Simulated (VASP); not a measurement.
# Ge (Im-3m) in VASP: notebook, part 2 of 2

VASP 6.6.1.

## Step 4: Electric field gradients, PBE

This run uses another cell than the first one, of 19.14 Å³/atom.

Input file INCAR:

```
ALGO = Normal
EDIFF = 1E-8
ENCUT = 520
GGA = PE
ISIF = 2
ISMEAR = -1
LASPH = True
LCHARG = False
LEFG = True
LREAL = False
LWAVE = False
NBANDS = 13
NELM = 60
PREC = Accurate
SIGMA = 0.03
```

Input file KPOINTS:

```
k-points
0
Gamma
  20 20 20
```

Input file POSCAR:

```
Ge
1.0
   -1.6852042890      1.6852042890      1.6852042890
    1.6852042890     -1.6852042890      1.6852042890
    1.6852042890      1.6852042890     -1.6852042890
Ge
1
Direct
    0.0000000000      0.0000000000      0.0000000000
```

Potentials or basis: VASP PAW PBE potentials, release 64 (Ge_d).

Run with:

```bash
> cat potpaw_PBE.64/Ge_d/POTCAR > POTCAR
> mpirun -np 1 vasp_std > vasp.out
```

OUTCAR:

```text
EDIFF = 1E-8
   ENCUT = 520
   GGA = PE
   ISIF = 2
   ISMEAR = -1
   LASPH = True
   LREAL = False
   NELM = 60
   PREC = Accurate

 ion  position               nearest neighbor table
   1  0.000  0.000  0.000-

  LATTYP: Found a body centered cubic cell.
 ALAT       =     3.3704085780

  Lattice vectors:

 A1 = (  -1.6852042890,   1.6852042890,   1.6852042890)
 A2 = (   1.6852042890,  -1.6852042890,   1.6852042890)
 A3 = (   1.6852042890,   1.6852042890,  -1.6852042890)

Analysis of symmetry for initial positions (statically):
=====================================================================
 Subroutine PRICEL returns:
 Original cell was already a primitive cell.

 Routine SETGRP: Setting up the symmetry group for a
 body centered cubic supercell.

 Subroutine GETGRP returns: Found 48 space group operations
 (whereof 48 operations were pure point group operations)
 out of a pool of 48 trial point group operations.

The static configuration has the point symmetry O_h .

Analysis of symmetry for dynamics (positions and initial velocities):
=====================================================================
 Subroutine PRICEL returns:
 Original cell was already a primitive cell.

 Routine SETGRP: Setting up the symmetry group for a
 body centered cubic supercell.

 Subroutine GETGRP returns: Found 48 space group operations
 (whereof 48 operations were pure point group operations)
 out of a pool of 48 trial point group operations.

[... 161 lines left out ...]
      7      15.6363      0.00000
      8      15.6363      0.00000
      9      15.6363      0.00000
     10      21.4638      0.00000
     11      21.4638      0.00000
     12      21.4638      0.00000
     13      23.5078      0.00000
[... 354 lines left out ...]
  band No.  band energies     occupation
      1     -18.1468      2.00000
      2     -18.1185      2.00000
      3     -18.0631      2.00000
      4     -18.0539      2.00000
      5     -18.0447      2.00000
      6      -3.8791      2.00000
      7       6.7184      0.11555
      8      10.6430      0.00000
      9      13.1231      0.00000
     10      17.5818      0.00000
     11      19.1400      0.00000
     12      22.0641      0.00000
     13      26.5251      0.00000

 [... further k-points ...]

------------------------ aborting loop because EDIFF is reached ----------------------------------------

  FORCE on cell =-STRESS in cart. coord.  units (eV):
  Direction    XX          YY          ZZ          XY          YZ          ZX
  --------------------------------------------------------------------------------------
  -------------------------------------------------------------------------------------
  Total        0.0026928      0.0026928      0.0026928      0.0000000      0.0000000     -0.0000000
  in kB        0.2253684      0.2253684      0.2253684      0.0000000      0.0000000     -0.0000000
  external PRESSURE =       0.2253684 kB  Pullay stress =       0.0000000 kB

 VOLUME and BASIS-vectors are now :
 -----------------------------------------------------------------------------
  energy-cutoff  :      520.00
  volume of cell :       19.14
      direct lattice vectors                 reciprocal lattice vectors
    -1.685204289  1.685204289  1.685204289     0.000000000  0.296699933  0.296699933
     1.685204289 -1.685204289  1.685204289     0.296699933  0.000000000  0.296699933
     1.685204289  1.685204289 -1.685204289     0.296699933  0.296699933  0.000000000

 POSITION                                       TOTAL-FORCE (eV/Angst)
 -----------------------------------------------------------------------------------
      0.00000      0.00000      0.00000        -0.000000      0.000000      0.000000
 -----------------------------------------------------------------------------------
    total drift:                               -0.000000      0.000000      0.000000

  FREE ENERGIE OF THE ION-ELECTRON SYSTEM (eV)
  ---------------------------------------------------
  free  energy   TOTEN  =        -4.1803415917 eV

  energy  without entropy=       -4.1789309584  energy(sigma->0) =       -4.17963628

 Electric field gradients (V/A^2)
---------------------------------------------------------------------
 ion       V_xx      V_yy      V_zz      V_xy      V_xz      V_yz
---------------------------------------------------------------------
   1      -0.000    -0.000    -0.000    -0.003    -0.003    -0.003
---------------------------------------------------------------------

 Electric field gradients after diagonalization (V/A^2)
 (convention: |V_zz| > |V_xx| > |V_yy|)
----------------------------------------------------------------------
 ion       V_xx      V_yy      V_zz     asymmetry (V_yy - V_xx)/ V_zz
----------------------------------------------------------------------
   1       0.003     0.003    -0.007       0.000
----------------------------------------------------------------------

           NMR quadrupolar parameters

 Cq : quadrupolar parameter    Cq=e*Q*V_zz/h
 eta: asymmetry parameters     (V_yy - V_xx)/ V_zz
 Q  : nuclear electric quadrupole moment in mb (millibarn)
----------------------------------------------------------------------
 ion       Cq(MHz)       eta       Q (mb)
----------------------------------------------------------------------
   1      -0.000       0.000       1.000
----------------------------------------------------------------------
```

OSZICAR:

```text
N       E                     dE             d eps       ncg     rms          rms(c)
DAV:   1     0.630079616634E+02    0.63008E+02   -0.71285E+03  7336   0.294E+03
DAV:   2     0.142100577403E+01   -0.61587E+02   -0.58895E+02  7109   0.426E+02
DAV:   3    -0.411932970066E+01   -0.55403E+01   -0.55125E+01  7571   0.716E+01
DAV:   4    -0.419308435198E+01   -0.73755E-01   -0.73741E-01  7836   0.890E+00
DAV:   5    -0.419379876673E+01   -0.71441E-03   -0.71441E-03  7664   0.972E-01    0.109E+00
DAV:   6    -0.418440250567E+01    0.93963E-02   -0.67304E-03  8446   0.174E+00    0.603E-01
DAV:   7    -0.418048287904E+01    0.39196E-02   -0.46517E-03  8261   0.109E+00    0.581E-02
DAV:   8    -0.418033450165E+01    0.14838E-03   -0.40377E-04  8201   0.456E-01    0.227E-02
DAV:   9    -0.418034113442E+01   -0.66328E-05   -0.61019E-06  7641   0.225E-02    0.537E-03
DAV:  10    -0.418034176668E+01   -0.63226E-06   -0.30400E-07  8221   0.119E-02    0.241E-04
DAV:  11    -0.418034161671E+01    0.14997E-06   -0.15438E-08  6073   0.275E-03    0.617E-05
DAV:  12    -0.418034158867E+01    0.28044E-07   -0.11590E-09  4603   0.481E-04    0.295E-05
DAV:  13    -0.418034159172E+01   -0.30509E-08   -0.13679E-10  4018   0.182E-04
   1 F= -.41803416E+01 E0= -.41796363E+01  d E =-.141063E-02
```

stdout:

```text
POSCAR found type information on POSCAR Ge
 POSCAR found :  1 types and       1 ions
 scaLAPACK will be used
 LDA part: xc-table for (Slater+PW92), standard interpolation
 POSCAR, INCAR and KPOINTS ok, starting setup
 FFT: planning ... GRIDC
 FFT: planning ... GRID_SOFT
 FFT: planning ... GRID
 WAVECAR not read
 entering main loop
ion   1
```

Wall time 34 s (1 thread of Intel Xeon Platinum 8488C (Sapphire Rapids), shared host); peak memory 0.18 GiB.

Results:

```
Free energy                             : -4.1803 eV
Pressure                                : 0.0 GPa
Band gap on the k mesh                  : zero (bands 7 and 8 overlap by 11.95 eV)
Largest electric field gradient by atom : zero within the noise of the run
```

## Step 5: The runs side by side

```csv
cell,gap on the mesh (eV),pressure (GPa)
"a = 2.879 Å, angles 109.5°, 1 atom",none,3.0
"a = 2.899 Å, angles 109.5°, 1 atom",none,1.4
"a = 2.919 Å, angles 109.5°, 1 atom",none,0.0
```

Alike in all rows: task electric field gradients; level PBE; potentials or basis VASP PAW PBE potentials, release 64 (Ge_d); no spin polarisation; k mesh 20 × 20 × 20; cutoff (eV) 520; smearing fermi-dirac 0.03 eV.

Caveats: the cell stands under pressure (at least some runs).

Absolute energies hang on the potentials; compare differences alone.
